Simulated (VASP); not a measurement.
# CO2 (P4_2/mnm) in VASP: further runs

Runs on CO2. Level: PBE+D3(BJ). Tasks: single point.

Program: VASP 6.6.1. These are calculated values, not measurements. Logs are shortened: lines on timing, memory, paths and dates and some standing lists are left out, and cuts for length are marked.

### Step 1. The cell of the first run

The structure is tetragonal, space group P4_2/mnm (No. 136). The conventional cell has a = 4.427 Å, b = 4.427 Å, c = 4.809 Å, α = 90.00°, β = 90.00°, γ = 90.00°. Within 1.6 Å of C (site symmetry mmm) lie 2 O at 1.17 Å. O (site symmetry m2m) has 1 C at 1.17 Å within 1.6 Å.

### Step 2. Single point, PBE+D3(BJ)

Input file INCAR:

```
  PREC = Accurate
  ENCUT = 520
  EDIFF = 1E-6
  ISMEAR = 0
  SIGMA = 0.02
  LREAL = False
  LASPH = True
  NELM = 100
  ALGO = Normal
  ISIF = 2
  LWAVE = False
  LCHARG = False
  GGA = PE
  IVDW = 12
  NBANDS = 25
```

Input file KPOINTS:

```
Automatic mesh
0
Gamma
  6 6 6
```

Input file POSCAR:

```
CO2
1.0
    4.4266926920      0.0000000000      0.0000000000
    0.0000000000      4.4266926920      0.0000000000
    0.0000000000      0.0000000000      4.8089813793
C O
2 4
Direct
    0.5000000000      0.5000000000      0.5000000000
    0.0000000000      0.0000000000      0.0000000000
    0.3132525035      0.6867474965      0.5000000000
    0.6867474965      0.3132525035      0.5000000000
    0.1867474965      0.1867474965      0.0000000000
    0.8132525035      0.8132525035      0.0000000000
```

Potentials or basis: VASP PAW PBE potentials, release 64 (C, O).

On the command line:

```console
$ cat potpaw_PBE.64/C/POTCAR potpaw_PBE.64/O/POTCAR > POTCAR
$ mpirun -np 1 vasp_std > vasp.out
```

OUTCAR:

```text
PREC = Accurate
   ENCUT = 520
   EDIFF = 1E-6
   ISMEAR = 0
   LREAL = False
   LASPH = True
   NELM = 100
   ISIF = 2
   GGA = PE
   IVDW = 12
 IVDW          = 12

 ion  position               nearest neighbor table
   1  0.500  0.500  0.500-   3 1.17   4 1.17
   2  0.000  0.000  0.000-   5 1.17   6 1.17
   3  0.313  0.687  0.500-   1 1.17
   4  0.687  0.313  0.500-   1 1.17
   5  0.187  0.187  0.000-   2 1.17
   6  0.813  0.813  0.000-   2 1.17

  LATTYP: Found a simple tetragonal cell.
 ALAT       =     4.4266926920
 C/A-ratio  =     1.0863598885

  Lattice vectors:

 A1 = (   4.4266926920,   0.0000000000,   0.0000000000)
 A2 = (   0.0000000000,   4.4266926920,   0.0000000000)
 A3 = (   0.0000000000,   0.0000000000,   4.8089813793)

Analysis of symmetry for initial positions (statically):
=====================================================================
 Subroutine PRICEL returns:
 Original cell was already a primitive cell.

 Routine SETGRP: Setting up the symmetry group for a
 simple tetragonal supercell.

 Subroutine GETGRP returns: Found 16 space group operations
 (whereof  8 operations were pure point group operations)
 out of a pool of 16 trial point group operations.

The static configuration has the point symmetry D_2h.
 The point group associated with its full space group is D_4h.

Analysis of symmetry for dynamics (positions and initial velocities):
=====================================================================
 Subroutine PRICEL returns:
 Original cell was already a primitive cell.

 Routine SETGRP: Setting up the symmetry group for a
 simple tetragonal supercell.

 Subroutine GETGRP returns: Found 16 space group operations
 (whereof  8 operations were pure point group operations)
 out of a pool of 16 trial point group operations.

The dynamic configuration has the point symmetry D_2h.
 The point group associated with its full space group is D_4h.

 Subroutine INISYM returns: Found 16 space group operations
 (whereof  8 operations are pure point group operations),
 and found     1 'primitive' translations

----------------------------------------------------------------------------------------

                                     Primitive cell

  volume of cell :      94.2349

  direct lattice vectors                    reciprocal lattice vectors
     4.426692692  0.000000000  0.000000000     0.225902286  0.000000000  0.000000000
     0.000000000  4.426692692  0.000000000     0.000000000  0.225902286  0.000000000
[... 99 lines left out ...]
   ISIF   =      2    stress and relaxation
   ISYM   =      2    0-nonsym 1-usesym 2-fastsym
   POTIM  = 0.5000    time-step for ionic-motion
   TEBEG  =    0.0;   TEEND  =   0.0 temperature during run
   PSTRESS=    0.0 pullay stress
   NELECT =      32.0000    total number of electrons
   NUPDOWN=      -1.0000    fix difference up-down
   EMIN   =  10.00;   EMAX   =-10.00  energy-range for DOS
   EFERMI =   0.00;   METHOD = LEGACY
   ISMEAR =     0;   SIGMA  =   0.02  broadening in eV -4-tet -1-fermi 0-gaus
   EFERMI_NEDOS =   21; number of points for ismear=-14 and -15
   IALGO  =     38    algorithm
   IMIX   =      4    mixing-type and parameters
     AMIX     =   0.40;   BMIX     =  1.00
     AMIX_MAG =   1.60;   BMIX_MAG =  1.00
  volume/ion in A,a.u.               =      15.71       105.99
  Fermi-wavevector in a.u.,A,eV,Ry     =   1.142144  2.158339 17.748705  1.304493
  Thomas-Fermi vector in A             =   2.278843
   LORBIT       =      0    0 simple, 1 ext, 2 COOP (PROOUT), +10 PAW based schemes
   GGA     = PE    functional components
   LHFCALC =     F    Hartree Fock is set to
   AEXX    =    0.0000 exact exchange contribution
   IVDW    =    12    specifies the selected vdW correction
   LEPSILON=     F    determine dielectric tensor
   LRPA    =     F    only Hartree local field effects (RPA)
 non-spin polarized calculation
 Gauss-broadening in eV      SIGMA  =   0.02
  energy-cutoff  :      520.00
  volume of cell :       94.23
 maximum number of plane-waves:      2562
 NGX is ok and might be reduce to    36

 number of electron      32.0000004 magnetization

 Free energy of the ion-electron system (eV)
  ---------------------------------------------------
  ext. energy  EPLUGINS =         0.00000000
  ---------------------------------------------------
  free energy    TOTEN  =       -46.06662452 eV

  energy without entropy =      -46.06662452  energy(sigma->0) =      -46.06662452

 E-fermi :  -3.7354     XC(G=0):  -7.5705

 val. band max:       -3.8664284824   @ k =   0.5000   0.5000   0.5000
 cond. band min:       2.6630254185   @ k =   0.0000   0.0000   0.0000
 fundamental gap:      6.5294539009
 Fermi energy:        -3.7353648993

 k-point     1 :       0.0000    0.0000    0.0000
  band No.  band energies     occupation
      1     -24.5015      2.00000
      2     -24.3010      2.00000
      3     -23.3565      2.00000
      4     -23.3565      2.00000
      5      -9.2237      2.00000
      6      -8.9666      2.00000
[... 661 lines left out ...]
     24       8.7799      0.00000
     25      10.9853      0.00000

 [... further k-points ...]

------------------------ aborting loop because EDIFF is reached ----------------------------------------

 Edisp (eV)   -0.38842

 E8    (eV) :    -0.0985

  FORCE on cell =-STRESS in cart. coord.  units (eV):
  Direction    XX          YY          ZZ          XY          YZ          ZX
  --------------------------------------------------------------------------------------
  -------------------------------------------------------------------------------------
  Total       1.33719     1.33719    -0.15127    -0.00000     0.00000     0.00000
  in kB      22.73488    22.73488    -2.57184    -0.00000     0.00000     0.00000
  external pressure =       14.30 kB  Pullay stress =        0.00 kB

 VOLUME and BASIS-vectors are now :
 -----------------------------------------------------------------------------
  energy-cutoff  :      520.00
  volume of cell :       94.23
      direct lattice vectors                 reciprocal lattice vectors
     4.426692692  0.000000000  0.000000000     0.225902286  0.000000000  0.000000000
     0.000000000  4.426692692  0.000000000     0.000000000  0.225902286  0.000000000
     0.000000000  0.000000000  4.808981379     0.000000000  0.000000000  0.207944245

 POSITION                                       TOTAL-FORCE (eV/Angst)
 -----------------------------------------------------------------------------------
      2.21335      2.21335      2.40449         0.000000      0.000000      0.000000
      0.00000      0.00000      0.00000         0.000000      0.000000      0.000000
      1.38667      3.04002      2.40449        -0.446919      0.446919      0.000000
      3.04002      1.38667      2.40449         0.446919     -0.446919      0.000000
      0.82667      0.82667      0.00000         0.446919      0.446919     -0.000000
      3.60002      3.60002      0.00000        -0.446919     -0.446919      0.000000
 -----------------------------------------------------------------------------------
    total drift:                                0.000000      0.000000      0.000000

  FREE ENERGIE OF THE ION-ELECTRON SYSTEM (eV)
  ---------------------------------------------------
  free  energy   TOTEN  =       -46.4550451548 eV

  energy  without entropy=      -46.4550451548  energy(sigma->0) =      -46.45504515
```

OSZICAR:

```text
N       E                     dE             d eps       ncg     rms          rms(c)
DAV:   1     0.177939970179E+03    0.17794E+03   -0.16488E+04  2000   0.116E+03
DAV:   2    -0.371568002638E+02   -0.21510E+03   -0.20627E+03  2804   0.274E+02
DAV:   3    -0.492088857855E+02   -0.12052E+02   -0.11985E+02  2359   0.665E+01
DAV:   4    -0.493152478204E+02   -0.10636E+00   -0.10628E+00  2477   0.723E+00
DAV:   5    -0.493166016659E+02   -0.13538E-02   -0.13537E-02  2512   0.795E-01    0.135E+01
DAV:   6    -0.463322215629E+02    0.29844E+01   -0.77342E+00  2492   0.198E+01    0.622E+00
DAV:   7    -0.461317772742E+02    0.20044E+00   -0.42749E-01  2355   0.462E+00    0.345E+00
DAV:   8    -0.460725034406E+02    0.59274E-01   -0.29073E-01  2559   0.328E+00    0.779E-01
DAV:   9    -0.460661027184E+02    0.64007E-02   -0.20921E-02  2446   0.103E+00    0.334E-01
DAV:  10    -0.460664599841E+02   -0.35727E-03   -0.45985E-03  2448   0.446E-01    0.543E-02
DAV:  11    -0.460665981451E+02   -0.13816E-03   -0.91496E-05  2297   0.718E-02    0.200E-02
DAV:  12    -0.460666239606E+02   -0.25816E-04   -0.17984E-05  2458   0.320E-02    0.341E-03
DAV:  13    -0.460666245235E+02   -0.56290E-06   -0.88312E-07  1731   0.728E-03
   1 F= -.46455045E+02 E0= -.46455045E+02  d E =-.843980E-22
```

stdout:

```text
POSCAR found type information on POSCAR C O
 POSCAR found :  2 types and       6 ions
 scaLAPACK will be used
 LDA part: xc-table for (Slater+PW92), standard interpolation
 POSCAR, INCAR and KPOINTS ok, starting setup
 FFT: planning ... GRIDC
 FFT: planning ... GRID_SOFT
 FFT: planning ... GRID
 WAVECAR not read
 entering main loop
```

Wall time 1.9 min (1 thread of Intel Xeon 8259CL, shared host); peak memory 0.24 GiB.

Results:

```yaml
Free_energy: -46.4550 eV
Pressure: 1.4 GPa
Largest_force: 0.632 eV/Å
Band_gap_on_the_k_mesh: 6.53 eV (least direct gap 6.87 eV)
Dispersion_energy_per_atom: -0.065 eV
```

Forces in eV/Å, atoms in the order of the input:
```
C    0.000  0.000  0.000
C    0.000  0.000  0.000
O   -0.447  0.447  0.000
O    0.447 -0.447  0.000
O    0.447  0.447  0.000
O   -0.447 -0.447  0.000
```

### Step 3. Single point, PBE+D3(BJ) (16.18 Å³/atom)

This run uses another cell than the first one, of 16.18 Å³/atom.

Input file INCAR:

```
SYSTEM = CO2
PREC = Accurate
ENCUT = 520
EDIFF = 1E-6
ISMEAR = 0
SIGMA = 0.02
LREAL = .FALSE.
LASPH = .TRUE.
NELM = 80
ALGO = Normal
ISIF = 2
LWAVE = .FALSE.
LCHARG = .FALSE.
GGA = PE
IVDW = 12
NBANDS = 25
```

Input file KPOINTS:

```
Automatic mesh
0
G
  6 6 6
  0 0 0
```

Input file POSCAR:

```
CO2
1.0
    4.4825578564      0.0000000000      0.0000000000
    0.0000000000      4.4825578564      0.0000000000
    0.0000000000      0.0000000000      4.8305575437
C O
2 4
Direct
    0.5000000000      0.5000000000      0.5000000000
    0.0000000000      0.0000000000      0.0000000000
    0.3155691708      0.6844308292      0.5000000000
    0.6844308292      0.3155691708      0.5000000000
    0.1844308292      0.1844308292      0.0000000000
    0.8155691708      0.8155691708      0.0000000000
```

Potentials or basis: VASP PAW PBE potentials, release 64 (C, O).

On the command line:

```console
$ cat potpaw_PBE.64/C/POTCAR potpaw_PBE.64/O/POTCAR > POTCAR
$ mpirun -np 1 vasp_std > vasp.out
```

Wall time 1.9 min (1 thread of Intel Xeon 8259CL, shared host); peak memory 0.25 GiB.

The run converged. Its results:

```
Free energy                : -46.4540 eV
Pressure                   : 1.3 GPa
Largest force              : 0.643 eV/Å
Band gap on the k mesh     : 6.53 eV (least direct gap 6.84 eV)
Dispersion energy per atom : -0.062 eV
```

Forces on the atoms (eV/Å):
```
C    0.000  0.000  0.000
C    0.000  0.000  0.000
O   -0.455  0.455  0.000
O    0.455 -0.455  0.000
O    0.455  0.455  0.000
O   -0.455 -0.455  0.000
```

Stress tensor (GPa, compression positive):
```
 2.09  0.00  0.00
 0.00  2.09  0.00
 0.00  0.00 -0.40
```

Levels at points of the mesh, in eV from the valence-band top:
| k point | band 14 | band 15 | band 16 | band 17 | band 18 | band 19 |
| --- | --- | --- | --- | --- | --- | --- |
| (0.00, 0.00, 0.00) | -0.32 | -0.31 | -0.31 | 6.53 | 7.77 | 8.14 |
| (0.50, 0.00, 0.00) | -0.34 | -0.33 | -0.33 | 8.20 | 8.20 | 8.31 |
| (0.50, 0.50, 0.00) | -0.43 | 0.00 | 0.00 | 8.33 | 8.33 | 8.38 |
| (0.00, 0.00, 0.50) | -0.65 | -0.32 | -0.32 | 7.96 | 7.96 | 8.22 |
| (0.50, 0.00, 0.50) | -0.60 | -0.16 | -0.16 | 8.09 | 8.09 | 8.51 |
| (0.50, 0.50, 0.50) | -0.36 | 0.00 | 0.00 | 7.89 | 7.89 | 8.38 |

A k mesh can miss the band edges.
